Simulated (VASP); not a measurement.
# GaCo (P4/mmm) in VASP: further runs

GaCo is run at these levels: PBEsol; tasks: single point.

Program: VASP 6.6.1. These are calculated values, not measurements. Logs are shortened: lines on timing, memory, paths and dates and some standing lists are left out, and cuts for length are marked.

### 1 The cell of the first run

It takes space group P4/mmm (No. 123, tetragonal). Conventional cell: a = 2.883 Å, b = 2.883 Å, c = 3.114 Å, α = 90.00°, β = 90.00°, γ = 90.00°. Ga (site symmetry 4/mmm) has 8 Co at 2.57 Å and 6 Ga at 2.88 to 3.11 Å within 3.4 Å. Co (site symmetry 4/mmm) has 8 Ga at 2.57 Å and 6 Co at 2.88 to 3.11 Å within 3.4 Å.

### 2 Single point, PBEsol (strain +0.000 along x and y, +0.080 along z)

Input file INCAR:

```
SYSTEM = GaCo
  PREC = Accurate
  ENCUT = 520
  EDIFF = 1E-6
  ISMEAR = 0
  SIGMA = 0.15
  LREAL = .FALSE.
  LASPH = .TRUE.
  NELM = 80
  ALGO = Fast
  ISIF = 2
  LWAVE = .FALSE.
  LCHARG = .TRUE.
  GGA = PS
  LELF = .TRUE.
  LVHAR = .TRUE.
  NBANDS = 18
```

Input file KPOINTS:

```
regular mesh
0
G
  16 16 16
  0 0 0
```

Input file POSCAR:

```
GaCo
1.0
    2.8831000000      0.0000000000      0.0000000000
    0.0000000000      2.8831000000      0.0000000000
    0.0000000000      0.0000000000      3.1137480000
Ga Co
1 1
Direct
    0.5000000000      0.5000000000      0.5000000000
    0.0000000000      0.0000000000      0.0000000000
```

Potentials or basis: VASP PAW PBE potentials, release 64 (Ga_d, Co).

Launch:

```console
> cat potpaw_PBE.64/Ga_d/POTCAR potpaw_PBE.64/Co/POTCAR > POTCAR
> mpirun -np 1 vasp_std > vasp.out
```

OUTCAR:

```text
SYSTEM = GaCo
   PREC = Accurate
   ENCUT = 520
   EDIFF = 1E-6
   ISMEAR = 0
   LREAL = .FALSE.
   LASPH = .TRUE.
   NELM = 80
   ISIF = 2
   GGA = PS

 ion  position               nearest neighbor table
   1  0.500  0.500  0.500-   2 2.57   2 2.57   2 2.57   2 2.57   2 2.57   2 2.57   2 2.57   2 2.57

   2  0.000  0.000  0.000-   1 2.57   1 2.57   1 2.57   1 2.57   1 2.57   1 2.57   1 2.57   1 2.57

  LATTYP: Found a simple tetragonal cell.
 ALAT       =     2.8831000000
 C/A-ratio  =     1.0800000000

  Lattice vectors:

 A1 = (   2.8831000000,   0.0000000000,   0.0000000000)
 A2 = (   0.0000000000,   2.8831000000,   0.0000000000)
 A3 = (   0.0000000000,   0.0000000000,   3.1137480000)

Analysis of symmetry for initial positions (statically):
=====================================================================
 Subroutine PRICEL returns:
 Original cell was already a primitive cell.

 Routine SETGRP: Setting up the symmetry group for a
 simple tetragonal supercell.

 Subroutine GETGRP returns: Found 16 space group operations
 (whereof 16 operations were pure point group operations)
 out of a pool of 16 trial point group operations.

The static configuration has the point symmetry D_4h.

Analysis of symmetry for dynamics (positions and initial velocities):
=====================================================================
 Subroutine PRICEL returns:
 Original cell was already a primitive cell.

 Routine SETGRP: Setting up the symmetry group for a
 simple tetragonal supercell.

 Subroutine GETGRP returns: Found 16 space group operations
 (whereof 16 operations were pure point group operations)
 out of a pool of 16 trial point group operations.

The dynamic configuration has the point symmetry D_4h.

 Subroutine INISYM returns: Found 16 space group operations
 (whereof 16 operations are pure point group operations),
 and found     1 'primitive' translations

----------------------------------------------------------------------------------------

                                     Primitive cell

  volume of cell :      25.8823

  direct lattice vectors                    reciprocal lattice vectors
     2.883100000  0.000000000  0.000000000     0.346848878  0.000000000  0.000000000
     0.000000000  2.883100000  0.000000000     0.000000000  0.346848878  0.000000000
     0.000000000  0.000000000  3.113748000     0.000000000  0.000000000  0.321156368

  length of vectors
     2.883100000  2.883100000  3.113748000     0.346848878  0.346848878  0.321156368

  position of ions in fractional coordinates (direct lattice)
     0.500000000  0.500000000  0.500000000
     0.000000000  0.000000000  0.000000000

  ion indices of the primitive-cell ions
   primitive index   ion index
                 1           1
                 2           2

----------------------------------------------------------------------------------------

 KPOINTS: regular mesh

Automatic generation of k-mesh.
 Grid dimensions read from file:
 generate k-points for:   16   16   16

 Generating k-lattice:

  Cartesian coordinates                     Fractional coordinates (reciprocal lattice)
     0.021678055  0.000000000  0.000000000     0.062500000  0.000000000  0.000000000
     0.000000000  0.021678055  0.000000000     0.000000000  0.062500000  0.000000000
     0.000000000  0.000000000  0.020072273     0.000000000  0.000000000  0.062500000

  Length of vectors
     0.021678055  0.021678055  0.020072273

  Shift w.r.t. Gamma in fractional coordinates (k-lattice)
     0.000000000  0.000000000  0.000000000

 Subroutine IBZKPT returns following result:
 ===========================================

 Found    405 irreducible k-points:

 Following reciprocal coordinates:
            Coordinates               Weight
  0.000000  0.000000  0.000000      1.000000
  0.062500  0.000000  0.000000      4.000000
  0.125000  0.000000  0.000000      4.000000
  0.187500  0.000000  0.000000      4.000000
  0.250000  0.000000  0.000000      4.000000
  0.312500  0.000000  0.000000      4.000000
[... 16 lines left out ...]
  0.437500  0.125000  0.000000      8.000000
  0.500000  0.125000  0.000000      4.000000
 [... further k-points ...]
   k-points           NKPTS =    405   k-points in BZ     NKDIM =    405   number of bands    NBANDS=     18
   number of dos      NEDOS =    301   number of ions     NIONS =      2
   total plane-waves  NPLWV =  13824
   dimension x,y,z NGX =    24 NGY =   24 NGZ =   24
   dimension x,y,z NGXF=    48 NGYF=   48 NGZF=   48
   ions per type =               1   1
   NGX,Y,Z   is equivalent  to a cutoff of  13.84, 13.84, 12.81 a.u.
   NGXF,Y,Z  is equivalent  to a cutoff of  27.68, 27.68, 25.63 a.u.
 SYSTEM =  GaCo
   PREC   = accura    normal or accurate (medium, high low for compatibility)
   ISTART =      0    job   : 0-new  1-cont  2-samecut
   ICHARG =      2    charge: 1-file 2-atom 10-const
   ISPIN  =      1    spin polarized calculation?
   LNONCOLLINEAR =      F non collinear calculations
   LSORBIT =      F    spin-orbit coupling
   LASPH  =      T    aspherical Exc in radial PAW
   ENCUT  =  520.0 eV  38.22 Ry    6.18 a.u.   5.36  5.36  5.79*2*pi/ulx,y,z
   NELM   =     80;   NELMIN=  2; NELMDL= -5     # of ELM steps
   EDIFF  = 0.1E-05   stopping-criterion for ELM
   LREAL  =      F    real-space projection
   EDIFFG = 0.1E-04   stopping-criterion for IOM
   NSW    =      0    number of steps for IOM
   IBRION =     -1    ionic relax: 0-MD 1-quasi-New 2-CG
   NFREE  =      0    steps in history (QN), initial steepest desc. (CG)
   ISIF   =      2    stress and relaxation
   ISYM   =      2    0-nonsym 1-usesym 2-fastsym
   POTIM  = 0.5000    time-step for ionic-motion
   TEBEG  =    0.0;   TEEND  =   0.0 temperature during run
   PSTRESS=    0.0 pullay stress
   NELECT =      22.0000    total number of electrons
   NUPDOWN=      -1.0000    fix difference up-down
   EMIN   =  10.00;   EMAX   =-10.00  energy-range for DOS
   EFERMI =   0.00;   METHOD = LEGACY
   ISMEAR =     0;   SIGMA  =   0.15  broadening in eV -4-tet -1-fermi 0-gaus
   EFERMI_NEDOS =   21; number of points for ismear=-14 and -15
   IALGO  =     68    algorithm
   IMIX   =      4    mixing-type and parameters
     AMIX     =   0.40;   BMIX     =  1.00
     AMIX_MAG =   1.60;   BMIX_MAG =  1.00
  volume/ion in A,a.u.               =      12.94        87.33
  Fermi-wavevector in a.u.,A,eV,Ry     =   1.550773  2.930535 32.720589  2.404895
  Thomas-Fermi vector in A             =   2.655388
   LORBIT       =      0    0 simple, 1 ext, 2 COOP (PROOUT), +10 PAW based schemes
   GGA     = PS    functional components
   LHFCALC =     F    Hartree Fock is set to
   AEXX    =    0.0000 exact exchange contribution
   IVDW    =     0    specifies the selected vdW correction
   LEPSILON=     F    determine dielectric tensor
   LRPA    =     F    only Hartree local field effects (RPA)
 non-spin polarized calculation
 RMM-DIIS sequential band-by-band and
 Gauss-broadening in eV      SIGMA  =   0.15
  energy-cutoff  :      520.00
  volume of cell :       25.88
 maximum number of plane-waves:       712
 NGX is ok and might be reduce to    24
   NGX = 11   NGY = 11   NGZ = 11

 number of electron      22.0000011 magnetization

 Free energy of the ion-electron system (eV)
  ---------------------------------------------------
  ext. energy  EPLUGINS =         0.00000000
  ---------------------------------------------------
  free energy    TOTEN  =       -11.58459502 eV

  energy without entropy =      -11.57049345  energy(sigma->0) =      -11.57754423

 E-fermi :   8.4344     XC(G=0): -12.8748

 val. band max:        8.4320706542   @ k =   0.3750   0.3750   0.3750
 cond. band min:       8.4376560026   @ k =   0.5000   0.5000   0.0000
 fundamental gap:      0.0055853484
 Fermi energy:         8.4344406650

 k-point     1 :       0.0000    0.0000    0.0000
  band No.  band energies     occupation
      1      -6.4709      2.00000
      2      -6.4016      2.00000
      3      -6.1565      2.00000
      4      -6.1565      2.00000
      5      -6.1334      2.00000
      6      -2.8944      2.00000
[... 10 lines left out ...]
     17      20.5612      0.00000
     18      29.8658      0.00000

 k-point     2 :       0.0625    0.0000    0.0000
  band No.  band energies     occupation
      1      -6.4633      2.00000
      2      -6.3969      2.00000
      3      -6.1607      2.00000
      4      -6.1557      2.00000
      5      -6.1373      2.00000
      6      -2.8217      2.00000
[... 10 lines left out ...]
     17      21.1313      0.00000
     18      29.4501      0.00000

 k-point     3 :       0.1250    0.0000    0.0000
  band No.  band energies     occupation
      1      -6.4449      2.00000
      2      -6.3810      2.00000
      3      -6.1728      2.00000
      4      -6.1534      2.00000
      5      -6.1482      2.00000
      6      -2.6032      2.00000
[... 10 lines left out ...]
     17      22.8497      0.00000
     18      27.7107      0.00000

 k-point     4 :       0.1875    0.0000    0.0000
  band No.  band energies     occupation
      1      -6.4255      2.00000
      2      -6.3498      2.00000
      3      -6.1908      2.00000
      4      -6.1645      2.00000
      5      -6.1500      2.00000
      6      -2.2389      2.00000
[... 375 lines left out ...]
      4      -6.2114      2.00000
      5      -6.1584      2.00000
      6      -0.0420      2.00000
[... 10 lines left out ...]
     17      21.3788      0.00000
     18      23.0173      0.00000

 k-point    23 :       0.4375    0.1250    0.0000
  band No.  band energies     occupation
      1      -6.3473      2.00000
      2      -6.2635      2.00000
      3      -6.2620      2.00000
      4      -6.1849      2.00000
      5      -6.1567      2.00000
      6       0.8029      2.00000
[... 10 lines left out ...]
     17      20.0950      0.00000
     18      22.3036      0.00000

 k-point    24 :       0.5000    0.1250    0.0000
  band No.  band energies     occupation
      1      -6.3455      2.00000
      2      -6.2677      2.00000
      3      -6.2664      2.00000
      4      -6.1756      2.00000
      5      -6.1561      2.00000
      6       1.3910      2.00000
[... 10 lines left out ...]
     17      19.4018      0.00000
     18      22.0180      0.00000

 [... further k-points ...]
[... 5 lines left out ...]
  --------------------------------------------------------------------------------------
  -------------------------------------------------------------------------------------
  Total       -2.7750935     -2.7750935     -3.0902140      0.0000000     -0.0000000      0.0000000
  in kB     -171.7850358   -171.7850358   -191.2917626      0.0000000     -0.0000000      0.0000000
  external PRESSURE =    -178.2872780 kB  Pullay stress =       0.0000000 kB

 VOLUME and BASIS-vectors are now :
 -----------------------------------------------------------------------------
  energy-cutoff  :      520.00
  volume of cell :       25.88
      direct lattice vectors                 reciprocal lattice vectors
     2.883100000  0.000000000  0.000000000     0.346848878  0.000000000  0.000000000
     0.000000000  2.883100000  0.000000000     0.000000000  0.346848878  0.000000000
     0.000000000  0.000000000  3.113748000     0.000000000  0.000000000  0.321156368

 POSITION                                       TOTAL-FORCE (eV/Angst)
 -----------------------------------------------------------------------------------
      1.44155      1.44155      1.55687         0.000000      0.000000      0.000000
      0.00000      0.00000      0.00000         0.000000      0.000000      0.000000
 -----------------------------------------------------------------------------------
    total drift:                                0.000000      0.000000     -0.000000

  FREE ENERGIE OF THE ION-ELECTRON SYSTEM (eV)
  ---------------------------------------------------
  free  energy   TOTEN  =       -11.5845950203 eV

  energy  without entropy=      -11.5704934455  energy(sigma->0) =      -11.57754423
```

Wall time 2.3 min (1 thread of AMD EPYC 7R13 (Zen 3), shared host); peak memory 0.27 GiB.

What came out:

| Item | Value |
| --- | --- |
| Free energy | -11.5846 eV |
| Pressure | -17.8 GPa |
| Band gap on the k mesh | zero (bands 11 and 12 overlap by 1.41 eV) |

Stress tensor (GPa, compression positive):
```
-17.18   0.00   0.00
  0.00 -17.18   0.00
  0.00   0.00 -19.13
```

Caveat: the cell differs from its parent crystal (strain +0.000 along x and y, +0.080 along z); the cell stands under tension; the PAW data sets were made with another functional, which shifts forces and pressure a little; the run has no spin polarisation. Spin polarisation is off, so any magnetic state and its effect on volume and gap are missing.

### 3 Single point, PBEsol (strain +0.040 along x and y, +0.000 along z)

Input file INCAR:

```
SYSTEM = GaCo
PREC     = Accurate       ! precision mode
ENCUT    = 520            ! plane-wave cutoff, eV
EDIFF    = 1E-6           ! SCF threshold, eV
ISMEAR   = 0              ! smearing method
SIGMA    = 0.15           ! smearing width, eV
LREAL    = .False.        ! projectors in reciprocal space
LASPH    = .True.         ! aspherical terms in the spheres
NELM     = 80             ! most SCF steps
ALGO     = Fast           ! electronic algorithm
ISIF     = 2              ! what is computed and relaxed
LWAVE    = .False.        ! write WAVECAR
LCHARG   = .False.        ! write CHGCAR
GGA      = PS             ! functional
NBANDS   = 18             ! bands
```

Input file KPOINTS:

```
Automatic mesh
0
Gamma
  16 16 16
  0 0 0
```

Input file POSCAR:

```
GaCo
1.0
    2.9984240000      0.0000000000      0.0000000000
    0.0000000000      2.9984240000      0.0000000000
    0.0000000000      0.0000000000      2.8831000000
Ga Co
1 1
Direct
    0.5000000000      0.5000000000      0.5000000000
    0.0000000000      0.0000000000      0.0000000000
```

Potentials or basis: VASP PAW PBE potentials, release 64 (Ga_d, Co).

Launch:

```console
> cat potpaw_PBE.64/Ga_d/POTCAR potpaw_PBE.64/Co/POTCAR > POTCAR
> mpirun -np 1 vasp_std > vasp.out
```

Run time: 2.6 min. Hardware: 1 thread of AMD EPYC 7R13 (Zen 3), shared host; peak memory 0.27 GiB.

It converged, with:

```
Free energy            : -11.5828 eV
Pressure               : -17.9 GPa
Band gap on the k mesh : zero (bands 11 and 12 overlap by 1.38 eV)
```

Stress tensor (GPa, compression positive):
```
-18.80   0.00   0.00
  0.00 -18.80   0.00
  0.00   0.00 -16.06
```

Levels at points of the mesh, in eV from the Fermi level:
```
           k point  band 8  band 9  band 10  band 11  band 12  band 13  band 14  band 15
(0.00, 0.00, 0.00)   -2.22   -0.66    -0.55    -0.55     4.51     4.51     5.84    10.29
(0.50, 0.00, 0.00)   -2.02   -1.58    -1.32    -0.54     0.03     9.45    10.49    11.10
(0.50, 0.50, 0.00)   -2.95   -2.28    -0.93    -0.93    -0.24     1.81     2.60    11.38
(0.00, 0.00, 0.50)   -1.95   -1.56    -1.56    -0.64     0.32     9.82     9.82    11.21
(0.50, 0.00, 0.50)   -2.60   -2.14    -1.09    -1.05    -0.15     1.98     3.01    10.48
(0.50, 0.50, 0.50)   -3.60   -0.20    -0.10     0.18     3.75     3.76     3.76     4.20
```

Caveat: the cell differs from its parent crystal (strain +0.040 along x and y, +0.000 along z); the cell stands under tension; the PAW data sets were made with another functional, which shifts forces and pressure a little; the run has no spin polarisation. Spin polarisation is off, so any magnetic state and its effect on volume and gap are missing.

[end of part 1 of 2]
